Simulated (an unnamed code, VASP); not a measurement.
One calculation of CdSe, two programs

```
Cd Se
1.0
     0.00000    2.68928    2.68928
     2.68928    0.00000    2.68928
     2.68928    2.68928    0.00000
Cd Se
1 1
Cartesian
  0.0000 0.0000 0.0000
  2.6893 2.6893 2.6893
```

Alike in both runs: task relaxation of cell and atoms; functional PBE; k mesh 13 × 13 × 13; occupations fermi-dirac, width 0.05 eV; no spin polarisation.

|  | VASP | unnamed code |
| --- | --- | --- |
| version | VASP 6.6.1 | unnamed code |
| potentials or method | VASP PAW PBE potentials, release 64 (Cd, Se) | PAW with the unnamed code's default frozen-core files, scalar-relativistic |
| plane-wave cutoff (eV) | 600 | 420 |
| valence electrons in the cell | 18 | 36 |

```csv
,VASP,unnamed code,unnamed code less VASP
relaxed volume (Å³/atom),23.73,23.62,-0.107
relaxed length of the cell vector where the two differ most in proportion (Å),4.064,4.058,-0.0061
```

VASP's potentials hold 18 valence electrons a cell and the unnamed code's 36, so a difference there can come from the potentials and not from the codes.

Noted on VASP's run: the volume moved by over 15 %.

Time and hardware:

- unnamed code: 19 s of wall time on 1 thread of an Intel Xeon Platinum 8259CL (Skylake/Cascade Lake), started by `dft run input.yaml --threads 1 --pin off --max-ram 3584MiB --backend cpu --events-out ev --progress --plain --runs-dir out`.

Each run was timed once on a shared host, so it is rough. The unnamed code's time covers its whole relaxation, of 5 steps. The unnamed code was a development build. These times show the scale of the cost.
